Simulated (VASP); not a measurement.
Wanted: the native input for a VASP 6.6.1 run.

```yaml
Task: single point
Functional: PBE
Potentials_or_basis: VASP PAW PBE potentials, release 64 (Cd, Sn_d, Se)
Cutoff: 400 eV
k_mesh: 3 × 3 × 3
Occupations: gaussian, width 0.1 eV
Spin: no spin polarisation
Dipole_correction: no
Further_INCAR_settings: ALGO = Normal; EDIFF = 1e-06; NBANDS = 41
```

The structure of CdSn2Se4 lies in POSCAR:

```
CdSn2Se4
1.0
    0.0023520000      6.0175470000     -0.0022440000
    6.0181170000      0.0023520000     -0.0010380000
    3.0112400000      3.0121240000     -5.8287880000
Cd Sn Se
1 2 4
Direct
    0.0215012518      0.0089671682      0.0171430910
    0.7332132931      0.1959694107      0.4875422220
    0.4560649267      0.4910983199      0.0233233444
    0.3910682945      0.3891190585      0.7678315865
    0.5896012190      0.1018444842      0.2502026528
    0.8987514281      0.8531948098      0.7549527596
    0.1450983727      0.5959353959      0.2616409824
```

One way to write it, as run:

INCAR

```
SYSTEM = CdSn2Se4
ALGO = Normal
EDIFF = 1E-6
ENCUT = 400
GGA = PE
GGA_COMPAT = .FALSE.
ISIF = 2
ISMEAR = 0
LASPH = .TRUE.
LCHARG = .FALSE.
LREAL = .FALSE.
LWAVE = .FALSE.
NBANDS = 41
NELM = 120
PREC = Accurate
SIGMA = 0.1
```

KPOINTS

```
k-points
0
G
  3 3 3
  0 0 0
```

Potentials or basis: VASP PAW PBE potentials, release 64 (Cd, Sn_d, Se).

The run is started by

```sh
$ cat potpaw_PBE.64/Cd/POTCAR potpaw_PBE.64/Sn_d/POTCAR potpaw_PBE.64/Se/POTCAR > POTCAR
$ mpirun -np 1 vasp_std > vasp.out
```

It gave:

```json
{"Pressure": "9.1 GPa", "Largest force": "4.536 eV/Å", "Band gap on the k mesh": "0.21 eV (least direct gap 0.49 eV)"}
```

Caveat: the cell stands under pressure; spin-orbit coupling is left out, which moves the levels of the heavy elements; forces of over 1 eV/Å act on the atoms, so gaps and moduli don't describe the material at rest.

It took 110 s on 1 thread of Intel Xeon 8481C, on a shared host, peak memory 0.3 GiB.
